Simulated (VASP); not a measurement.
# SnO (P4/nmm) in VASP: notebook

Runs on SnO. Level: PBEsol. Tasks: single point.

Program: VASP 6.6.1. These are calculated values, not measurements. Logs are shortened: lines on timing, memory, paths and dates and some standing lists are left out, and cuts for length are marked.

## (1) The cell of the first run

Symmetry: P4/nmm, No. 129, tetragonal system. Conventional cell: a = 3.604 Å, b = 3.604 Å, c = 5.080 Å, α = 90.00°, β = 90.00°, γ = 90.00°. Sn (site symmetry 4mm) has 4 O at 2.18 Å within 2.9 Å. O (site symmetry -4m2) has 4 Sn at 2.18 Å and 4 O at 2.55 Å within 2.9 Å.

## (2) Single point, PBEsol (16.50 Å³/atom)

Input file INCAR:

```
ALGO = Normal
EDIFF = 1E-6
ENCUT = 520
GGA = PS
ISIF = 2
ISMEAR = 0
LASPH = T
LCHARG = F
LREAL = F
LWAVE = F
NBANDS = 28
NELM = 80
PREC = Accurate
SIGMA = 0.15
```

Input file KPOINTS:

```
k-points
0
Gamma
  12 12 10
```

Input file POSCAR:

```
SnO
1.0
    3.6044172417      0.0000000000      0.0000000000
    0.0000000000      3.6044172417      0.0000000000
    0.0000000000      0.0000000000      5.0804261022
Sn O
2 2
Direct
    0.0000000000      0.5000000000      0.2425296443
    0.5000000000      0.0000000000      0.7574703557
    0.0000000000      0.0000000000      0.0000000000
    0.5000000000      0.5000000000      0.0000000000
```

Potentials or basis: VASP PAW PBE potentials, release 64 (Sn_d, O).

The run is started by

```sh
$ cat potpaw_PBE.64/Sn_d/POTCAR potpaw_PBE.64/O/POTCAR > POTCAR
$ mpirun -np 1 vasp_std > vasp.out
```

OUTCAR:

```text
EDIFF = 1E-6
   ENCUT = 520
   GGA = PS
   ISIF = 2
   ISMEAR = 0
   LASPH = T
   LREAL = F
   NELM = 80
   PREC = Accurate

 ion  position               nearest neighbor table
   1  0.000  0.500  0.243-   3 2.18   4 2.18   3 2.18   4 2.18   2 3.55   2 3.55   2 3.55   2 3.55
                             2 3.65   2 3.65   2 3.65   2 3.65
   2  0.500  0.000  0.757-   3 2.18   4 2.18   4 2.18   3 2.18   1 3.55   1 3.55   1 3.55   1 3.55
                             1 3.65   1 3.65   1 3.65   1 3.65
   3  0.000  0.000  0.000-   1 2.18   2 2.18   1 2.18   2 2.18
   4  0.500  0.500  0.000-   1 2.18   2 2.18   2 2.18   1 2.18

  LATTYP: Found a simple tetragonal cell.
 ALAT       =     3.6044172417
 C/A-ratio  =     1.4095000000

  Lattice vectors:

 A1 = (   3.6044172417,   0.0000000000,   0.0000000000)
 A2 = (   0.0000000000,   3.6044172417,   0.0000000000)
 A3 = (   0.0000000000,   0.0000000000,   5.0804261022)

Analysis of symmetry for initial positions (statically):
=====================================================================
 Subroutine PRICEL returns:
 Original cell was already a primitive cell.

 Routine SETGRP: Setting up the symmetry group for a
 simple tetragonal supercell.

 Subroutine GETGRP returns: Found 16 space group operations
 (whereof  8 operations were pure point group operations)
 out of a pool of 16 trial point group operations.

The static configuration has the point symmetry D_2d.
 The point group associated with its full space group is D_4h.

Analysis of symmetry for dynamics (positions and initial velocities):
=====================================================================
 Subroutine PRICEL returns:
 Original cell was already a primitive cell.

 Routine SETGRP: Setting up the symmetry group for a
 simple tetragonal supercell.

 Subroutine GETGRP returns: Found 16 space group operations
 (whereof  8 operations were pure point group operations)
 out of a pool of 16 trial point group operations.

The dynamic configuration has the point symmetry D_2d.
 The point group associated with its full space group is D_4h.

 Subroutine INISYM returns: Found 16 space group operations
 (whereof  8 operations are pure point group operations),
 and found     1 'primitive' translations

----------------------------------------------------------------------------------------

                                     Primitive cell

  volume of cell :      66.0040

  direct lattice vectors                    reciprocal lattice vectors
     3.604417242  0.000000000  0.000000000     0.277437359  0.000000000  0.000000000
     0.000000000  3.604417242  0.000000000     0.000000000  0.277437359  0.000000000
     0.000000000  0.000000000  5.080426102     0.000000000  0.000000000  0.196833884

  length of vectors
     3.604417242  3.604417242  5.080426102     0.277437359  0.277437359  0.196833884

  position of ions in fractional coordinates (direct lattice)
     0.000000000  0.500000000  0.242529644
     0.500000000  0.000000000  0.757470356
     0.000000000  0.000000000  0.000000000
     0.500000000  0.500000000  0.000000000

  ion indices of the primitive-cell ions
   primitive index   ion index
                 1           1
                 2           2
                 3           3
                 4           4

----------------------------------------------------------------------------------------

 KPOINTS: k-points

Automatic generation of k-mesh.
 Grid dimensions read from file:
 generate k-points for:   12   12   10

 Generating k-lattice:

  Cartesian coordinates                     Fractional coordinates (reciprocal lattice)
     0.023119780  0.000000000  0.000000000     0.083333333  0.000000000  0.000000000
     0.000000000  0.023119780  0.000000000     0.000000000  0.083333333  0.000000000
     0.000000000  0.000000000  0.019683388     0.000000000  0.000000000  0.100000000

  Length of vectors
     0.023119780  0.023119780  0.019683388

  Shift w.r.t. Gamma in fractional coordinates (k-lattice)
     0.000000000  0.000000000  0.000000000

 Subroutine IBZKPT returns following result:
 ===========================================

 Found    168 irreducible k-points:

 Following reciprocal coordinates:
            Coordinates               Weight
  0.000000  0.000000  0.000000      1.000000
  0.083333  0.000000  0.000000      4.000000
  0.166667  0.000000  0.000000      4.000000
  0.250000  0.000000  0.000000      4.000000
  0.333333  0.000000  0.000000      4.000000
  0.416667  0.000000  0.000000      4.000000
[... 16 lines left out ...]
  0.333333  0.333333  0.000000      4.000000
  0.416667  0.333333  0.000000      8.000000
 [... further k-points ...]
   k-points           NKPTS =    168   k-points in BZ     NKDIM =    168   number of bands    NBANDS=     28
   number of dos      NEDOS =    301   number of ions     NIONS =      4
   total plane-waves  NPLWV =  31360
   dimension x,y,z NGX =    28 NGY =   28 NGZ =   40
   dimension x,y,z NGXF=    56 NGYF=   56 NGZF=   80
   ions per type =               2   2
   NGX,Y,Z   is equivalent  to a cutoff of  12.91, 12.91, 13.09 a.u.
   NGXF,Y,Z  is equivalent  to a cutoff of  25.83, 25.83, 26.18 a.u.
 SYSTEM =  unknown system
   PREC   = accura    normal or accurate (medium, high low for compatibility)
   ISTART =      0    job   : 0-new  1-cont  2-samecut
   ICHARG =      2    charge: 1-file 2-atom 10-const
   ISPIN  =      1    spin polarized calculation?
   LNONCOLLINEAR =      F non collinear calculations
   LSORBIT =      F    spin-orbit coupling
   LASPH  =      T    aspherical Exc in radial PAW
   ENCUT  =  520.0 eV  38.22 Ry    6.18 a.u.   6.70  6.70  9.45*2*pi/ulx,y,z
   NELM   =     80;   NELMIN=  2; NELMDL= -5     # of ELM steps
   EDIFF  = 0.1E-05   stopping-criterion for ELM
   LREAL  =      F    real-space projection
   EDIFFG = 0.1E-04   stopping-criterion for IOM
   NSW    =      0    number of steps for IOM
   IBRION =     -1    ionic relax: 0-MD 1-quasi-New 2-CG
   NFREE  =      0    steps in history (QN), initial steepest desc. (CG)
   ISIF   =      2    stress and relaxation
   ISYM   =      2    0-nonsym 1-usesym 2-fastsym
   POTIM  = 0.5000    time-step for ionic-motion
   TEBEG  =    0.0;   TEEND  =   0.0 temperature during run
   PSTRESS=    0.0 pullay stress
   NELECT =      40.0000    total number of electrons
   NUPDOWN=      -1.0000    fix difference up-down
   EMIN   =  10.00;   EMAX   =-10.00  energy-range for DOS
   EFERMI =   0.00;   METHOD = LEGACY
   ISMEAR =     0;   SIGMA  =   0.15  broadening in eV -4-tet -1-fermi 0-gaus
   EFERMI_NEDOS =   21; number of points for ismear=-14 and -15
   IALGO  =     38    algorithm
   IMIX   =      4    mixing-type and parameters
     AMIX     =   0.40;   BMIX     =  1.00
     AMIX_MAG =   1.60;   BMIX_MAG =  1.00
  volume/ion in A,a.u.               =      16.50       111.35
  Fermi-wavevector in a.u.,A,eV,Ry     =   1.385388  2.618004 26.113659  1.919300
  Thomas-Fermi vector in A             =   2.509803
   LORBIT       =      0    0 simple, 1 ext, 2 COOP (PROOUT), +10 PAW based schemes
   GGA     = PS    functional components
   LHFCALC =     F    Hartree Fock is set to
   AEXX    =    0.0000 exact exchange contribution
   IVDW    =     0    specifies the selected vdW correction
   LEPSILON=     F    determine dielectric tensor
   LRPA    =     F    only Hartree local field effects (RPA)
 non-spin polarized calculation
 Gauss-broadening in eV      SIGMA  =   0.15
  energy-cutoff  :      520.00
  volume of cell :       66.00
 maximum number of plane-waves:      1800
 NGX is ok and might be reduce to    28

 number of electron      39.9999996 magnetization

 Free energy of the ion-electron system (eV)
  ---------------------------------------------------
  ext. energy  EPLUGINS =         0.00000000
  ---------------------------------------------------
  free energy    TOTEN  =       -23.96329646 eV

  energy without entropy =      -23.95907783  energy(sigma->0) =      -23.96118715

 E-fermi :   7.9938     XC(G=0): -10.7882

 val. band max:        7.9696284404   @ k =   0.1667   0.0000   0.0000
 cond. band min:       8.0028885491   @ k =   0.0833   0.0833   0.1000
 fundamental gap:      0.0332601087
 Fermi energy:         7.9938033803

 k-point     1 :       0.0000    0.0000    0.0000
  band No.  band energies     occupation
      1     -14.2767      2.00000
      2     -13.8184      2.00000
      3     -13.7540      2.00000
      4     -13.7540      2.00000
      5     -13.7041      2.00000
      6     -13.6831      2.00000
[... 20 lines left out ...]
     27      14.6862      0.00000
     28      14.9694      0.00000

 k-point     2 :       0.0833    0.0000    0.0000
  band No.  band energies     occupation
      1     -14.2739      2.00000
      2     -13.8147      2.00000
      3     -13.7551      2.00000
      4     -13.7518      2.00000
      5     -13.7056      2.00000
      6     -13.6816      2.00000
[... 20 lines left out ...]
     27      14.8367      0.00000
     28      15.8253      0.00000

 k-point     3 :       0.1667    0.0000    0.0000
  band No.  band energies     occupation
      1     -14.2666      2.00000
      2     -13.8403      2.00000
      3     -13.7769      2.00000
      4     -13.7574      2.00000
      5     -13.7459      2.00000
      6     -13.7093      2.00000
[... 20 lines left out ...]
     27      15.0069      0.00000
     28      17.4312      0.00000

 k-point     4 :       0.2500    0.0000    0.0000
  band No.  band energies     occupation
      1     -14.2565      2.00000
      2     -13.9571      2.00000
      3     -13.7707      2.00000
      4     -13.7583      2.00000
      5     -13.7375      2.00000
      6     -13.7143      2.00000
[... 578 lines left out ...]
     27      15.7979      0.00000
     28      15.7979      0.00000

 k-point    23 :       0.3333    0.3333    0.0000
  band No.  band energies     occupation
      1     -14.2748      2.00000
      2     -14.2112      2.00000
      3     -13.7420      2.00000
      4     -13.7392      2.00000
      5     -13.7297      2.00000
      6     -13.7158      2.00000
[... 20 lines left out ...]
     27      15.4120      0.00000
     28      16.0898      0.00000

 k-point    24 :       0.4167    0.3333    0.0000
  band No.  band energies     occupation
      1     -14.2802      2.00000
      2     -14.2502      2.00000
      3     -13.7476      2.00000
      4     -13.7460      2.00000
      5     -13.7133      2.00000
      6     -13.7043      2.00000
[... 20 lines left out ...]
     27      15.7520      0.00000
     28      16.2217      0.00000

 [... further k-points ...]

------------------------ aborting loop because EDIFF is reached ----------------------------------------

  FORCE on cell =-STRESS in cart. coord.  units (eV):
  Direction    XX          YY          ZZ          XY          YZ          ZX
  --------------------------------------------------------------------------------------
  -------------------------------------------------------------------------------------
  Total        4.3513555      4.3513555     -0.6752295      0.0000000     -0.0000000      0.0000000
  in kB      105.6245555    105.6245555    -16.3904832      0.0000000     -0.0000000      0.0000000
  external PRESSURE =      64.9528759 kB  Pullay stress =       0.0000000 kB

 VOLUME and BASIS-vectors are now :
 -----------------------------------------------------------------------------
  energy-cutoff  :      520.00
  volume of cell :       66.00
      direct lattice vectors                 reciprocal lattice vectors
     3.604417242  0.000000000  0.000000000     0.277437359  0.000000000  0.000000000
     0.000000000  3.604417242  0.000000000     0.000000000  0.277437359  0.000000000
     0.000000000  0.000000000  5.080426102     0.000000000  0.000000000  0.196833884

 POSITION                                       TOTAL-FORCE (eV/Angst)
 -----------------------------------------------------------------------------------
      0.00000      1.80221      1.23215        -0.000000      0.000000     -0.035765
      1.80221      0.00000      3.84827         0.000000      0.000000      0.035765
      0.00000      0.00000      0.00000        -0.000000     -0.000000      0.000000
      1.80221      1.80221      0.00000        -0.000000     -0.000000      0.000000
 -----------------------------------------------------------------------------------
    total drift:                                0.000000      0.000000      0.000000

  FREE ENERGIE OF THE ION-ELECTRON SYSTEM (eV)
  ---------------------------------------------------
  free  energy   TOTEN  =       -23.9632964594 eV

  energy  without entropy=      -23.9590778311  energy(sigma->0) =      -23.96118715
```

Run time: 2.1 min. Hardware: 1 thread of Intel Xeon 6975P-C (Granite Rapids), shared host; peak memory 0.35 GiB.

What came out:

| Quantity | Value |
| --- | --- |
| Free energy | -23.9633 eV |
| Pressure | 6.5 GPa |
| Largest force | 0.036 eV/Å |
| Band gap on the k mesh | zero (bands 20 and 21 overlap by 0.70 eV) |

Forces on the atoms (eV/Å):
```
Sn   0.000  0.000 -0.036
Sn   0.000  0.000  0.036
O    0.000  0.000  0.000
O    0.000  0.000  0.000
```

Stress tensor (GPa, compression positive):
```
10.56  0.00  0.00
 0.00 10.56  0.00
 0.00  0.00 -1.64
```

Levels at points of the mesh, in eV from the Fermi level:
```tsv
k point	band 16	band 17	band 18	band 19	band 20	band 21	band 22	band 23	band 24	band 25
(0.00, 0.00, 0.00)	-6.67	-3.93	-3.06	-3.06	0.27	2.59	4.01	4.77	4.77	5.43
(0.50, 0.00, 0.00)	-5.72	-5.04	-5.04	-3.38	-3.38	2.74	2.74	6.22	6.22	6.43
(0.50, 0.50, 0.00)	-5.95	-2.38	-2.38	-2.27	-2.27	-0.43	-0.43	3.72	3.72	6.48
(0.00, 0.00, 0.50)	-3.96	-3.47	-3.34	-3.08	-3.08	2.40	3.00	3.00	4.41	7.34
(0.50, 0.00, 0.50)	-5.91	-5.02	-5.02	-2.29	-2.29	1.96	1.96	5.80	5.80	6.99
(0.50, 0.50, 0.50)	-6.34	-2.92	-2.92	-2.38	-2.38	1.76	1.76	3.38	3.38	5.71
```

Caveat: the stress differs along the axes, from -2 to 11 GPa; semilocal functionals underestimate gaps, and a narrow one can read as zero; the PAW data sets were made with another functional, which shifts forces and pressure a little; spin-orbit coupling is left out, which moves the levels of the heavy elements.

## (3) Single point, PBEsol (15.13 Å³/atom)

This run uses another cell than the first one, of 15.13 Å³/atom.

Input file INCAR:

```
PREC = Accurate
ENCUT = 520
EDIFF = 1E-6
ISMEAR = 0
SIGMA = 0.15
LREAL = F
LASPH = T
NELM = 100
ALGO = Normal
ISIF = 2
LWAVE = F
LCHARG = F
GGA = PS
NBANDS = 28
```

Input file KPOINTS:

```
Automatic mesh
0
Gamma
  12 12 10
```

Input file POSCAR:

```
SnO
1.0
    3.5013834051      0.0000000000      0.0000000000
    0.0000000000      3.5013834051      0.0000000000
    0.0000000000      0.0000000000      4.9351999095
Sn O
2 2
Direct
    0.0000000000      0.5000000000      0.2425296443
    0.5000000000      0.0000000000      0.7574703557
    0.0000000000      0.0000000000      0.0000000000
    0.5000000000      0.5000000000      0.0000000000
```

Potentials or basis: VASP PAW PBE potentials, release 64 (Sn_d, O).

The run is started by

```sh
$ cat potpaw_PBE.64/Sn_d/POTCAR potpaw_PBE.64/O/POTCAR > POTCAR
$ mpirun -np 1 vasp_std > vasp.out
```

Run time: 1.7 min. Hardware: 1 thread of Intel Xeon 6975P-C (Granite Rapids), shared host; peak memory 0.34 GiB.

The run converged. Its results:

```
Free energy            : -23.5270 eV
Pressure               : 19.5 GPa
Largest force          : 1.620 eV/Å
Band gap on the k mesh : zero (bands 20 and 21 overlap by 1.12 eV)
```

Forces on the atoms (eV/Å):
```
Sn   0.000  0.000  1.620
Sn   0.000  0.000 -1.620
O    0.000  0.000  0.000
O    0.000  0.000  0.000
```

Stress tensor (GPa, compression positive):
```
24.75  0.00  0.00
 0.00 24.75  0.00
 0.00  0.00  9.11
```

Levels at points of the mesh, in eV from the Fermi level:
```
           k point  band 18  band 19  band 20  band 21  band 22  band 23
(0.00, 0.00, 0.00)    -3.61    -3.61     0.44     2.99     3.82     4.90
(0.50, 0.00, 0.00)    -5.77    -3.81    -3.81     2.87     2.87     6.56
(0.50, 0.50, 0.00)    -2.88    -2.34    -2.34    -0.67    -0.67     3.59
(0.00, 0.00, 0.50)    -3.63    -3.63    -3.24     2.36     2.93     2.93
(0.50, 0.00, 0.50)    -5.75    -2.58    -2.58     2.01     2.01     6.04
(0.50, 0.50, 0.50)    -3.09    -2.88    -2.88     1.60     1.60     3.55
```

Caveat: the stress differs along the axes, from 9 to 25 GPa; the PAW data sets were made with another functional, which shifts forces and pressure a little; spin-orbit coupling is left out, which moves the levels of the heavy elements.

## (4) Single point, PBEsol (15.81 Å³/atom)

This run uses another cell than the first one, of 15.81 Å³/atom.

Input file INCAR:

```
SYSTEM = SnO
PREC = Accurate ; ENCUT = 520
EDIFF = 1E-6 ; ISMEAR = 0
SIGMA = 0.15 ; LREAL = .False.
LASPH = .True. ; NELM = 60
ALGO = Normal ; ISIF = 2
LWAVE = .False. ; LCHARG = .False.
GGA = PS ; NBANDS = 28
```

Input file KPOINTS:

```
regular mesh
0
Gamma
  12 12 10
  0 0 0
```

Input file POSCAR:

```
SnO
1.0
    3.4825869220      0.0000000000      0.0000000000
    0.0000000000      3.4825869220      0.0000000000
    0.0000000000      0.0000000000      5.2155221744
Sn O
2 2
Direct
    0.0000000000      0.5000000000      0.2425296443
    0.5000000000      0.0000000000      0.7574703557
    0.0000000000      0.0000000000      0.0000000000
    0.5000000000      0.5000000000      0.0000000000
```

The run is started by

```sh
$ cat potpaw_PBE.64/Sn_d/POTCAR potpaw_PBE.64/O/POTCAR > POTCAR
$ mpirun -np 1 vasp_std > vasp.out
```

Wall time 98 s (1 thread of Intel Xeon 6975P-C (Granite Rapids), shared host); peak memory 0.35 GiB.

Results (log left out):

```yaml
Free_energy: -23.5247 eV
Pressure: 13.3 GPa
Largest_force: 0.083 eV/Å
Band_gap_on_the_k_mesh: zero (bands 20 and 21 overlap by 0.83 eV)
```

Forces on the atoms (eV/Å):
```
Sn   0.000  0.000  0.083
Sn   0.000  0.000 -0.083
O    0.000  0.000  0.000
O    0.000  0.000  0.000
```

Stress tensor (GPa, compression positive):
```
20.27  0.00  0.00
 0.00 20.27  0.00
 0.00  0.00 -0.78
```

Levels at points of the mesh, in eV from the Fermi level:
| k point | band 18 | band 19 | band 20 | band 21 | band 22 | band 23 |
| --- | --- | --- | --- | --- | --- | --- |
| (0.00, 0.00, 0.00) | -2.81 | -2.81 | 0.34 | 3.14 | 4.12 | 5.13 |
| (0.50, 0.00, 0.00) | -5.00 | -3.56 | -3.56 | 2.58 | 2.58 | 6.75 |
| (0.50, 0.50, 0.00) | -2.23 | -2.09 | -2.09 | -0.49 | -0.49 | 3.55 |
| (0.00, 0.00, 0.50) | -3.68 | -2.82 | -2.82 | 3.07 | 3.33 | 3.33 |
| (0.50, 0.00, 0.50) | -4.98 | -2.44 | -2.44 | 1.62 | 1.62 | 6.36 |
| (0.50, 0.50, 0.50) | -2.81 | -2.10 | -2.10 | 1.68 | 1.68 | 3.09 |

Caveat: the stress differs along the axes, from -1 to 20 GPa; the PAW data sets were made with another functional, which shifts forces and pressure a little; spin-orbit coupling is left out, which moves the levels of the heavy elements.

## (5) The runs side by side

```tsv
cell	gap on the mesh (eV)	pressure (GPa)	largest force (eV/Å)
a = 3.604, b = 3.604, c = 5.080 Å, 4 atoms	none	6.5	0.04
a = 3.501, b = 3.501, c = 4.935 Å, 4 atoms	none	19.5	1.62
a = 3.483, b = 3.483, c = 5.216 Å, 4 atoms	none	13.3	0.08
```

Alike in all rows: task single point; level PBEsol; potentials or basis VASP PAW PBE potentials, release 64 (Sn_d, O); no spin polarisation; k mesh 12 × 12 × 10; cutoff (eV) 520; smearing gaussian 0.15 eV.

Caveats: the PAW data sets were made with another functional, which shifts forces and pressure a little; spin-orbit coupling is left out, which moves the levels of the heavy elements; the stress differs along the axes, from -2 to 11 GPa (at least some runs); semilocal functionals underestimate gaps, and a narrow one can read as zero (at least some runs); the stress differs along the axes, from 9 to 25 GPa (at least some runs); the stress differs along the axes, from -1 to 20 GPa (at least some runs).

Total energies depend on the potentials used, so only differences within one code and one set of settings carry meaning.

The gap in the log of VASP goes by the Fermi energy; the results here count the filled bands.